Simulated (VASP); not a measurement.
# HF in VASP: a series of runs, part 2 of 2

VASP 6.6.1.

### Step 3. Single point, PBE

INCAR reads:

```
PREC = Accurate ; ENCUT = 520
EDIFF = 1E-6 ; ISMEAR = -1
SIGMA = 0.02 ; LREAL = Auto
LASPH = T ; NELM = 80
ALGO = Normal ; ISIF = 2
LWAVE = F ; LCHARG = F
GGA = PE ; NBANDS = 56
```

KPOINTS reads:

```
Automatic mesh
0
Gamma
  1 1 1
```

POSCAR reads:

```
HF
1.0
    7.2048320000      0.0000000000      0.0000000000
    0.0000000000      7.2048320000      0.0000000000
    0.0000000000      0.0000000000      7.2048320000
F H
10 10
Direct
    0.1336602991      0.0354761915      0.8282497080
    0.8245161025      0.2583821524      0.3309723252
    0.2660020386      0.7040691580      0.8891255202
    0.4673530209      1.0512528259      0.4479632558
    0.5369729648      0.2827130459      0.7181846849
    0.9248793032      0.9890306950      0.1395591181
    0.6420274616      0.7422518665      0.4241459065
    0.7279697847      0.5722270832      0.6781698727
    0.5343219661      0.4375674547      0.0722987018
    0.0603483884      0.6147818575      0.3783849505
    0.1813782750     -0.0926183983      0.8054594472
    0.8522474917      0.1459992405      0.2680145769
    0.2090125072      0.6170303485      0.9740546344
    0.5275626135      0.9353445021      0.4354716390
    0.5205395490      0.1962849377      0.6172524217
    1.0078513975      1.0126120914      0.0318258635
    0.6658586904      0.6784891029      0.5463277978
    0.6465799619      0.4641884780      0.7068450729
    0.5803327545      0.3600222739      0.1667492039
   -0.0297022887      0.5259109442      0.3486687823
```

Potentials or basis: VASP PAW PBE potentials, release 64 (F, H).

Run with:

```console
> cat potpaw_PBE.64/F/POTCAR potpaw_PBE.64/H/POTCAR > POTCAR
> mpirun -np 1 vasp_gam > vasp.out
```

It took 42 s on 1 thread of Intel Xeon Platinum 8259CL at 2.50GHz (Skylake/Cascade Lake), shared host; peak memory 0.34 GiB.

It converged, with:

```
Free energy   : -81.7758 eV
Pressure      : -0.7 GPa
Largest force : 1.626 eV/Å
```

Forces in eV/Å, atoms in the order of the input:
```
F    0.286 -1.531 -0.020
F   -0.461  0.969  0.425
F   -0.474 -0.738  0.552
F   -0.586  1.298  0.286
F    0.055  0.149  0.114
F    0.813  0.035 -1.116
F   -0.479  0.661 -0.142
F   -0.133 -0.905  1.119
F   -0.110  0.054 -0.013
F    0.319  0.184 -0.085
H   -0.540  1.398  0.549
H    0.460 -0.595 -0.517
H    0.580  0.792 -0.665
H    0.810 -1.407 -0.086
H   -0.039 -0.157 -0.327
H   -0.669 -0.098  0.715
H    0.039  0.194 -0.739
H    0.262  0.090 -0.234
H    0.178 -0.034  0.148
H   -0.313 -0.359  0.035
```

Stress tensor (GPa, compression positive):
```
-0.75 -0.48  0.65
-0.48 -0.70  0.05
 0.65  0.05 -0.71
```

Levels at points of the mesh, in eV from the Fermi level:
| k point | band 36 | band 37 | band 38 | band 39 | band 40 | band 41 | band 42 | band 43 | band 44 | band 45 |
| --- | --- | --- | --- | --- | --- | --- | --- | --- | --- | --- |
| (0.00, 0.00, 0.00) | -0.83 | -0.77 | -0.66 | -0.64 | -0.50 | 6.08 | 8.20 | 8.91 | 9.19 | 9.54 |

Caveat: the k points lie up to 0.87 Å⁻¹ apart, too coarse for converged energies, forces and pressures.

### Step 4. Single point, PBE

INCAR reads:

```
SYSTEM = HF
PREC = Accurate
ENCUT = 520
EDIFF = 1E-7
ISMEAR = -1
SIGMA = 0.02
LREAL = Auto
LASPH = .True.
NELM = 60
ALGO = Normal
ISIF = 2
LWAVE = .False.
LCHARG = .False.
GGA = PE
NBANDS = 56
```

KPOINTS reads:

```
regular mesh
0
Gamma
  1 1 1
  0 0 0
```

POSCAR reads:

```
HF
1.0
    7.2048320000      0.0000000000      0.0000000000
    0.0000000000      7.2048320000      0.0000000000
    0.0000000000      0.0000000000      7.2048320000
F H
10 10
Direct
    0.1190589871      0.0545883651      0.8377294571
    0.8569526673      0.2704435024      0.3545953604
    0.2526221291      0.7135350276      0.8563558456
    0.4666312830      1.0369152258      0.4536400016
    0.5294918743      0.2757316201      0.7171020782
    0.9134286545      1.0027575938      0.1144509685
    0.6480789559      0.7581578585      0.4133337183
    0.7296353336      0.5579866401      0.6883991188
    0.5456199395      0.4615374793      0.0835550364
    0.0328251929      0.6192649600      0.3616739433
    0.1798098831     -0.0605565820      0.8215597532
    0.8739135069      0.1530361846      0.2794929847
    0.2536769768      0.6647760836      0.9790790403
    0.5257166302      0.9150942034      0.4653266030
    0.5035093115      0.1725092271      0.6210693046
    0.9621043211      1.0305445012     -0.0032755795
    0.6749498115      0.6749636910      0.5214972396
    0.6541443298      0.4410373483      0.6995721760
    0.5901039747      0.3718337915      0.1713294633
   -0.0193203672      0.4988596542      0.3844503244
```

Run with:

```console
> cat potpaw_PBE.64/F/POTCAR potpaw_PBE.64/H/POTCAR > POTCAR
> mpirun -np 1 vasp_gam > vasp.out
```

Wall time 47 s (1 thread of Intel Xeon Platinum 8259CL at 2.50GHz (Skylake/Cascade Lake), shared host); peak memory 0.34 GiB.

The run converged. Its results:

* Free energy: -81.8786 eV
* Pressure: -1.4 GPa
* Largest force: 1.850 eV/Å

Forces on the atoms (eV/Å):
```
F   -0.351  0.602 -0.097
F   -0.030 -1.442 -0.873
F   -0.006  0.024  0.266
F   -0.282  0.650  0.681
F   -0.341 -1.411 -1.146
F   -0.830 -0.205  1.400
F   -0.120 -0.468  0.886
F   -0.567 -0.612 -0.227
F    0.209 -0.633  0.622
F   -0.125 -0.629  0.118
H    0.249 -0.768  0.079
H    0.068  1.469  0.581
H    0.073  0.068 -0.276
H    0.414 -0.258 -0.483
H    0.390  1.283  0.740
H    0.793  0.343 -1.016
H    0.107  0.274 -0.374
H    0.325  0.590 -0.075
H   -0.217  0.671 -0.556
H    0.241  0.452 -0.249
```

Stress tensor (GPa, compression positive):
```
-0.48 -0.42 -0.48
-0.42 -2.19 -0.52
-0.48 -0.52 -1.49
```

Levels at points of the mesh, in eV from the Fermi level:
```
           k point  band 38  band 39  band 40  band 41  band 42  band 43
(0.00, 0.00, 0.00)    -1.00    -0.60    -0.55     5.87     8.15     8.54
```

Caveat: the k points lie up to 0.87 Å⁻¹ apart, too coarse for converged energies, forces and pressures; the atoms stand as in a frame of molecular dynamics.

### Step 5. Single point, PBE

INCAR reads:

```
ALGO = Normal ; EDIFF = 1E-6
ENCUT = 520 ; GGA = PE
ISIF = 2 ; ISMEAR = -1
LASPH = T ; LCHARG = F
LREAL = Auto ; LWAVE = F
NBANDS = 56 ; NELM = 80
PREC = Accurate ; SIGMA = 0.02
```

KPOINTS reads:

```
k-points
0
Gamma
  1 1 1
```

POSCAR reads:

```
HF
1.0
    7.2048320000      0.0000000000      0.0000000000
    0.0000000000      7.2048320000      0.0000000000
    0.0000000000      0.0000000000      7.2048320000
F H
10 10
Direct
    0.1172407629      0.0751856532      0.8467095416
    0.8771613273      0.2788128856      0.3550672660
    0.2330658092      0.7184483969      0.8292212782
    0.4631058712      1.0486573455      0.4670754294
    0.5194569422      0.2679174199      0.6983368939
    0.8898888968      1.0260058805      0.1000717296
    0.6684125320      0.7781860840      0.4285873703
    0.7419742750      0.5482015403      0.6852900942
    0.5453284685      0.4580259470      0.1047491461
    0.0290777078      0.5984039600      0.3621736079
    0.1624604155     -0.0454694849      0.8033219928
    0.9035880365      0.1903861186      0.2648777931
    0.3329571043      0.7107868719      0.9172177783
    0.5423859987      0.9359690830      0.4648963362
    0.4893521459      0.1519535778      0.6265239772
    0.9835760223      1.0278379843      0.0052464790
    0.6920355672      0.6899536311      0.5260219808
    0.6520901528      0.4436744674      0.6839854142
    0.5974323898      0.4411483849      0.2239330494
   -0.0177103366      0.4752227394      0.3548174336
```

Potentials or basis: VASP PAW PBE potentials, release 64 (F, H).

Run with:

```console
> cat potpaw_PBE.64/F/POTCAR potpaw_PBE.64/H/POTCAR > POTCAR
> mpirun -np 1 vasp_gam > vasp.out
```

OUTCAR:

```text
EDIFF = 1E-6
   ENCUT = 520
   GGA = PE
   ISIF = 2
   ISMEAR = -1
   LASPH = T
   LREAL = Auto
   NELM = 80
   PREC = Accurate

 ion  position               nearest neighbor table
   1  0.117  0.075  0.847-  11 0.98
   2  0.877  0.279  0.355-  12 0.93
   3  0.233  0.718  0.829-  13 0.96
   4  0.463  0.049  0.467-  14 0.99  15 1.38
   5  0.519  0.268  0.698-  15 1.01
   6  0.890  0.026  0.100-  16 0.96
   7  0.668  0.778  0.429-  17 0.96
   8  0.742  0.548  0.685-  18 0.99
   9  0.545  0.458  0.105-  19 0.95
[... 276 lines left out ...]
  Total       -1.5011950     -1.8182702      0.5057015     -0.2475559      1.1490480     -1.2863923
  in kB       -6.4309647     -7.7892821      2.1663731     -1.0605040      4.9224031     -5.5107720
  external PRESSURE =      -4.0179579 kB  Pullay stress =       0.0000000 kB

 VOLUME and BASIS-vectors are now :
 -----------------------------------------------------------------------------
  energy-cutoff  :      520.00
  volume of cell :      374.00
      direct lattice vectors                 reciprocal lattice vectors
     7.204832000  0.000000000  0.000000000     0.138795742  0.000000000  0.000000000
     0.000000000  7.204832000  0.000000000     0.000000000  0.138795742  0.000000000
     0.000000000  0.000000000  7.204832000     0.000000000  0.000000000  0.138795742

 POSITION                                       TOTAL-FORCE (eV/Angst)
 -----------------------------------------------------------------------------------
      0.84470      0.54170      6.10040         0.398299     -1.032836     -0.442115
      6.31980      2.00880      2.55820        -0.436025      1.128632      1.234323
      1.67920      5.17630      5.97440         0.678377      0.339726      0.455918
      3.33660      0.35057      3.36520        -0.043033     -0.759094     -0.040142
      3.74260      1.93030      5.03140        -0.034882     -0.045233      0.401613
      6.41150      0.18737      0.72100        -0.281059      0.065553      0.613811
[... 12 lines left out ...]
      4.30440      3.17840      1.61340        -0.036243      0.018286     -0.286092
      7.07723      3.42390      2.55640         0.003153     -0.124462      0.045027
 -----------------------------------------------------------------------------------
    total drift:                                0.002822     -0.005855      0.004081

  FREE ENERGIE OF THE ION-ELECTRON SYSTEM (eV)
  ---------------------------------------------------
  free  energy   TOTEN  =       -81.8187457459 eV

  energy  without entropy=      -81.8187457459  energy(sigma->0) =      -81.81874575
```

It took 47 s on 1 thread of Intel Xeon Platinum 8259CL at 2.50GHz (Skylake/Cascade Lake), shared host; peak memory 0.34 GiB.

Results:

- Free energy: -81.8187 eV
- Pressure: -0.4 GPa
- Largest force: 2.060 eV/Å

Forces in eV/Å, atoms in the order of the input:
```
F    0.398 -1.033 -0.442
F   -0.436  1.129  1.234
F    0.678  0.340  0.456
F   -0.043 -0.759 -0.040
F   -0.035 -0.045  0.402
F   -0.281  0.066  0.614
F   -0.388  0.490 -0.359
F   -0.880 -0.419 -0.322
F    0.005  0.044  0.204
F    0.203  0.269 -0.038
H   -0.241  0.582  0.373
H    0.194 -1.440 -1.461
H   -0.610 -0.189 -0.427
H    0.009  0.026 -0.295
H    0.350  1.091 -0.176
H    0.182  0.287 -0.320
H    0.402 -0.518  0.682
H    0.525  0.186  0.157
H   -0.036  0.018 -0.286
H    0.003 -0.124  0.045
```

Levels at points of the mesh, in eV from the Fermi level:
| k point | band 38 | band 39 | band 40 | band 41 | band 42 | band 43 |
| --- | --- | --- | --- | --- | --- | --- |
| (0.00, 0.00, 0.00) | -1.42 | -0.58 | -0.56 | 5.51 | 7.68 | 8.14 |

Caveat: the k points lie up to 0.87 Å⁻¹ apart, too coarse for converged energies, forces and pressures; the atoms stand as in a frame of molecular dynamics.

### Step 6. Summary

```csv
cell,pressure (GPa),largest force (eV/Å)
"as given, atomic positions A",-0.9,2.45
"as given, atomic positions B",-0.7,1.63
"as given, atomic positions C",-1.4,1.85
"as given, atomic positions D",-0.4,2.06
```

Alike in all rows: task single point; level PBE; potentials or basis VASP PAW PBE potentials, release 64 (F, H); no spin polarisation; k mesh 1 × 1 × 1; cutoff (eV) 520; smearing fermi-dirac 0.02 eV.

Caveats: all runs use coarse meshes; the atoms stand as in a frame of molecular dynamics (at least some runs).

Total energies depend on the potentials used, so only differences within one code and one set of settings carry meaning.
